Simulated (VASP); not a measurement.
# TaGe3Ru (P6/mmm) in VASP: relaxation of cell and atoms with PBE

Aim: the relaxation of cell and atoms of TaGe3Ru with PBE.

Program: VASP 6.6.1. These are calculated values, not measurements. Logs are shortened: lines on timing, memory, paths and dates and some standing lists are left out, and cuts for length are marked.

### Step 1. The cell of the first run

Symmetry: P6/mmm, No. 191, hexagonal system. The conventional cell has a = 5.360 Å, b = 5.360 Å, c = 4.779 Å, α = 90.00°, β = 90.00°, γ = 120.00°. Ta (site symmetry 6/mmm) has 2 Ru at 2.39 Å within 3.2 Å. Within 3.6 Å of Ge (site symmetry mmm) lie 2 Ru at 2.68 Å and 4 Ge at 2.68 Å and 4 Ta at 3.59 Å. Ru (site symmetry 6/mmm) has 2 Ta at 2.39 Å and 6 Ge at 2.68 Å within 3.2 Å.

The cell was generated, and may not be a known phase.

### Step 2. Relaxation of cell and atoms, PBE

INCAR reads:

```
  PREC = Accurate
  ENCUT = 500
  EDIFF = 1E-7
  ISMEAR = 0
  SIGMA = 0.1
  LREAL = F
  LASPH = T
  NELM = 120
  ALGO = Normal
  ISIF = 3
  LWAVE = F
  LCHARG = F
  GGA = PE
  IBRION = 2
  NSW = 100
  EDIFFG = -0.01
  GGA_COMPAT = F
  NELMIN = 4
```

KPOINTS reads:

```
regular mesh
0
Gamma
  12 12 8
```

POSCAR reads:

```
TaGe3Ru
1.0
    5.3604250057      0.0000000000      0.0000000000
   -2.6802125029      4.6422642301      0.0000000000
    0.0000000000      0.0000000000      4.7785661166
Ta Ge Ru
1 3 1
Direct
    0.0000000000      0.0000000000      0.5000000000
    0.5000000000      0.0000000000      0.0000000000
    0.0000000000      0.5000000000      0.0000000000
    0.5000000000      0.5000000000      0.0000000000
    0.0000000000      0.0000000000      0.0000000000
```

Potentials or basis: VASP PAW PBE potentials, release 64 (Ta_pv, Ge_d, Ru_pv).

The run is started by

```bash
cat potpaw_PBE.64/Ta_pv/POTCAR potpaw_PBE.64/Ge_d/POTCAR potpaw_PBE.64/Ru_pv/POTCAR > POTCAR
mpirun -np 1 vasp_std > vasp.out
```

OUTCAR:

```text
PREC = Accurate
   ENCUT = 500
   EDIFF = 1E-7
   ISMEAR = 0
   LREAL = F
   LASPH = T
   NELM = 120
   ISIF = 3
   GGA = PE
   IBRION = 2
   NSW = 100
   EDIFFG = -0.01
   NELMIN = 4

 ion  position               nearest neighbor table
   1  0.000  0.000  0.500-   5 2.39   5 2.39
   2  0.500  0.000  0.000-   5 2.68   5 2.68   3 2.68   3 2.68   4 2.68   4 2.68
   3  0.000  0.500  0.000-   4 2.68   4 2.68   2 2.68   2 2.68   5 2.68   5 2.68
   4  0.500  0.500  0.000-   3 2.68   3 2.68   5 2.68   5 2.68   2 2.68   2 2.68
   5  0.000  0.000  0.000-   1 2.39   1 2.39   2 2.68   2 2.68   4 2.68   4 2.68   3 2.68   3 2.68

  LATTYP: Found a hexagonal cell.
 ALAT       =     5.3604250057
 C/A-ratio  =     0.8914528440

  Lattice vectors:

 A1 = (   5.3604250057,   0.0000000000,   0.0000000000)
 A2 = (  -2.6802125029,   4.6422642301,   0.0000000000)
 A3 = (   0.0000000000,   0.0000000000,   4.7785661166)

Analysis of symmetry for initial positions (statically):
=====================================================================
 Subroutine PRICEL returns:
 Original cell was already a primitive cell.

 Routine SETGRP: Setting up the symmetry group for a
 hexagonal supercell.

 Subroutine GETGRP returns: Found 24 space group operations
 (whereof 24 operations were pure point group operations)
 out of a pool of 24 trial point group operations.

The static configuration has the point symmetry D_6h.

Analysis of symmetry for dynamics (positions and initial velocities):
=====================================================================
 Subroutine PRICEL returns:
 Original cell was already a primitive cell.

 Routine SETGRP: Setting up the symmetry group for a
 hexagonal supercell.

 Subroutine GETGRP returns: Found 24 space group operations
 (whereof 24 operations were pure point group operations)
 out of a pool of 24 trial point group operations.

The dynamic configuration has the point symmetry D_6h.

 Subroutine INISYM returns: Found 24 space group operations
 (whereof 24 operations are pure point group operations),
 and found     1 'primitive' translations

----------------------------------------------------------------------------------------

                                     Primitive cell

  volume of cell :     118.9123

  direct lattice vectors                    reciprocal lattice vectors
     5.360425006  0.000000000  0.000000000     0.186552372  0.107706062  0.000000000
    -2.680212503  4.642264230  0.000000000     0.000000000  0.215412124  0.000000000
     0.000000000  0.000000000  4.778566117     0.000000000  0.000000000  0.209267796

  length of vectors
     5.360425006  5.360425006  4.778566117     0.215412124  0.215412124  0.209267796

  position of ions in fractional coordinates (direct lattice)
     0.000000000  0.000000000  0.500000000
     0.500000000  0.000000000  0.000000000
     0.000000000  0.500000000  0.000000000
     0.500000000  0.500000000  0.000000000
     0.000000000  0.000000000  0.000000000

  ion indices of the primitive-cell ions
   primitive index   ion index
                 1           1
                 2           2
                 3           3
                 4           4
                 5           5

----------------------------------------------------------------------------------------

 KPOINTS: regular mesh

Automatic generation of k-mesh.
 Grid dimensions read from file:
 generate k-points for:   12   12    8

 Generating k-lattice:

  Cartesian coordinates                     Fractional coordinates (reciprocal lattice)
     0.015546031  0.008975505  0.000000000     0.083333333 -0.000000000  0.000000000
     0.000000000  0.017951010  0.000000000     0.000000000  0.083333333  0.000000000
     0.000000000  0.000000000  0.026158475     0.000000000  0.000000000  0.125000000

  Length of vectors
     0.017951010  0.017951010  0.026158475

  Shift w.r.t. Gamma in fractional coordinates (k-lattice)
     0.000000000  0.000000000  0.000000000

 Subroutine IBZKPT returns following result:
 ===========================================

 Found     95 irreducible k-points:

 Following reciprocal coordinates:
            Coordinates               Weight
  0.000000  0.000000  0.000000      1.000000
  0.083333  0.000000  0.000000      6.000000
  0.166667 -0.000000  0.000000      6.000000
  0.250000 -0.000000  0.000000      6.000000
  0.333333  0.000000  0.000000      6.000000
  0.416667  0.000000  0.000000      6.000000
[... 16 lines left out ...]
  0.250000 -0.000000  0.125000     12.000000
  0.333333  0.000000  0.125000     12.000000
 [... further k-points ...]
   k-points           NKPTS =     95   k-points in BZ     NKDIM =     95   number of bands    NBANDS=     40
   number of dos      NEDOS =    301   number of ions     NIONS =      5
   total plane-waves  NPLWV =  57600
   dimension x,y,z NGX =    40 NGY =   40 NGZ =   36
   dimension x,y,z NGXF=    80 NGYF=   80 NGZF=   72
   ions per type =               1   3   1
   NGX,Y,Z   is equivalent  to a cutoff of  12.41, 12.41, 12.52 a.u.
   NGXF,Y,Z  is equivalent  to a cutoff of  24.81, 24.81, 25.05 a.u.
 SYSTEM =  unknown system
   PREC   = accura    normal or accurate (medium, high low for compatibility)
   ISTART =      0    job   : 0-new  1-cont  2-samecut
   ICHARG =      2    charge: 1-file 2-atom 10-const
   ISPIN  =      1    spin polarized calculation?
   LNONCOLLINEAR =      F non collinear calculations
   LSORBIT =      F    spin-orbit coupling
   LASPH  =      T    aspherical Exc in radial PAW
   ENCUT  =  500.0 eV  36.75 Ry    6.06 a.u.   9.77  9.77  8.71*2*pi/ulx,y,z
   NELM   =    120;   NELMIN=  4; NELMDL= -5     # of ELM steps
   EDIFF  = 0.1E-06   stopping-criterion for ELM
   LREAL  =      F    real-space projection
   EDIFFG = -.1E-01   stopping-criterion for IOM
   NSW    =    100    number of steps for IOM
   IBRION =      2    ionic relax: 0-MD 1-quasi-New 2-CG
   NFREE  =      1    steps in history (QN), initial steepest desc. (CG)
   ISIF   =      3    stress and relaxation
   ISYM   =      2    0-nonsym 1-usesym 2-fastsym
   POTIM  = 0.5000    time-step for ionic-motion
   TEBEG  =    0.0;   TEEND  =   0.0 temperature during run
   PSTRESS=    0.0 pullay stress
   NELECT =      67.0000    total number of electrons
   NUPDOWN=      -1.0000    fix difference up-down
   EMIN   =  10.00;   EMAX   =-10.00  energy-range for DOS
   EFERMI =   0.00;   METHOD = LEGACY
   ISMEAR =     0;   SIGMA  =   0.10  broadening in eV -4-tet -1-fermi 0-gaus
   EFERMI_NEDOS =   21; number of points for ismear=-14 and -15
   IALGO  =     38    algorithm
   IMIX   =      4    mixing-type and parameters
     AMIX     =   0.40;   BMIX     =  1.00
     AMIX_MAG =   1.60;   BMIX_MAG =  1.00
  volume/ion in A,a.u.               =      23.78       160.49
  Fermi-wavevector in a.u.,A,eV,Ry     =   1.352148  2.555189 24.875586  1.828304
  Thomas-Fermi vector in A             =   2.479511
   LORBIT       =      0    0 simple, 1 ext, 2 COOP (PROOUT), +10 PAW based schemes
   GGA     = PE    functional components
   LHFCALC =     F    Hartree Fock is set to
   AEXX    =    0.0000 exact exchange contribution
   IVDW    =     0    specifies the selected vdW correction
   LEPSILON=     F    determine dielectric tensor
   LRPA    =     F    only Hartree local field effects (RPA)
 conjugate gradient relaxation of ions
 non-spin polarized calculation
 Gauss-broadening in eV      SIGMA  =   0.10
  energy-cutoff  :      500.00
  volume of cell :      118.91
 maximum number of plane-waves:      3037
 NGX is ok and might be reduce to    40

--------------------------------------- Ionic step        1  -------------------------------------------

 number of electron      66.9999998 magnetization

 Free energy of the ion-electron system (eV)
  ---------------------------------------------------
  ext. energy  EPLUGINS =         0.00000000
  ---------------------------------------------------
  free energy    TOTEN  =       -29.17756441 eV

  energy without entropy =      -29.14831497  energy(sigma->0) =      -29.16293969

------------------------ aborting loop because EDIFF is reached ----------------------------------------

  FORCE on cell =-STRESS in cart. coord.  units (eV):
  Direction    XX          YY          ZZ          XY          YZ          ZX
  --------------------------------------------------------------------------------------
  -------------------------------------------------------------------------------------
  Total        0.6225147      0.6225147     -0.5972602     -0.0000000     -0.0000000      0.0000000
  in kB        8.3875196      8.3875196     -8.0472496     -0.0000000     -0.0000000      0.0000000
  external PRESSURE =       2.9092632 kB  Pullay stress =       0.0000000 kB
[... 141 lines left out ...]
  energy  without entropy=      -29.1536124453  energy(sigma->0) =      -29.16898602

--------------------------------------- Ionic step        5  -------------------------------------------

 number of electron      66.9999978 magnetization

 Free energy of the ion-electron system (eV)
  ---------------------------------------------------
  ext. energy  EPLUGINS =         0.00000000
  ---------------------------------------------------
  free energy    TOTEN  =       -29.18437877 eV

  energy without entropy =      -29.15359320  energy(sigma->0) =      -29.16898598

 E-fermi :   4.7113     XC(G=0): -10.1367

 val. band max:        4.7010189871   @ k =   0.1667  -0.0000   0.1250
 cond. band min:       4.7117454260   @ k =   0.4167   0.0000   0.3750
 fundamental gap:      0.0107264389
 Fermi energy:         4.7113172624

 k-point     1 :       0.0000    0.0000    0.0000
  band No.  band energies     occupation
      1     -38.5865      2.00000
      2     -37.9177      2.00000
      3     -37.9177      2.00000
      4     -30.9092      2.00000
      5     -30.9092      2.00000
      6     -30.7466      2.00000
[... 1021 lines left out ...]
     39       7.1432      0.00000
     40       7.7253      0.00000

 [... further k-points ...]

------------------------ aborting loop because EDIFF is reached ----------------------------------------

  FORCE on cell =-STRESS in cart. coord.  units (eV):
  Direction    XX          YY          ZZ          XY          YZ          ZX
  --------------------------------------------------------------------------------------
  -------------------------------------------------------------------------------------
  Total       -0.0005717     -0.0005717      0.0003524      0.0000000      0.0000000      0.0000000
  in kB       -0.0076521     -0.0076521      0.0047166      0.0000000      0.0000000      0.0000000
  external PRESSURE =      -0.0035292 kB  Pullay stress =       0.0000000 kB
[... 20 lines left out ...]
  FREE ENERGIE OF THE ION-ELECTRON SYSTEM (eV)
  ---------------------------------------------------
  free  energy   TOTEN  =       -29.1843787666 eV

  energy  without entropy=      -29.1535931997  energy(sigma->0) =      -29.16898598

 reached required accuracy - stopping structural energy minimisation
```

Wall time 21 min (1 thread of Oxide Virtual Turin-like, shared host); peak memory 0.49 GiB.

What came out:

| Quantity | Value |
| --- | --- |
| Free energy | -29.1844 eV |
| Relaxed volume | 23.94 Å³/atom |
| Relaxed cell | a = 5.400 Å, b = 5.400 Å, c = 4.741 Å, α = 90.00°, β = 90.00°, γ = 120.00° |
| Space group after relaxing (to 0.1 Å) | P6/mmm (No. 191) |
| Energy gained by relaxing | 1.4 meV/atom |
| Ionic steps | 5 |
| Pressure after relaxing | 0.0 GPa |
| Band gap on the k mesh | zero (an odd number of electrons rules out a gap without spin polarisation) |

Step by step:
| step | energy change (eV) | largest force (eV/Å) | pressure (GPa) | volume (Å³) |
| --- | --- | --- | --- | --- |
| 1 | 0.0000 | 0.0000 | 0.29 | 118.91 |
| 2 | -0.0065 | 0.0000 | -0.02 | 119.65 |
| 3 | -0.0068 | 0.0000 | -0.08 | 119.84 |
| 4 | -0.0068 | 0.0000 | 0.06 | 119.62 |
| 5 | -0.0068 | 0.0000 | 0.00 | 119.70 |

Final structure:
```
Ta Ge Ru
1.0
     5.39958    0.00000    0.00000
    -2.69979    4.67618    0.00000
     0.00000    0.00000    4.74090
Ta Ge Ru
1 3 1
Direct
  0.00000 0.00000 0.50000
  0.50000 0.00000 0.00000
  0.00000 0.50000 0.00000
  0.50000 0.50000 0.00000
  0.00000 0.00000 0.00000
```

Caveat: spin-orbit coupling is left out, which moves the levels of the heavy elements; an odd number of electrons without spin polarisation forces a metal; a magnetic or distorted state may lie lower.
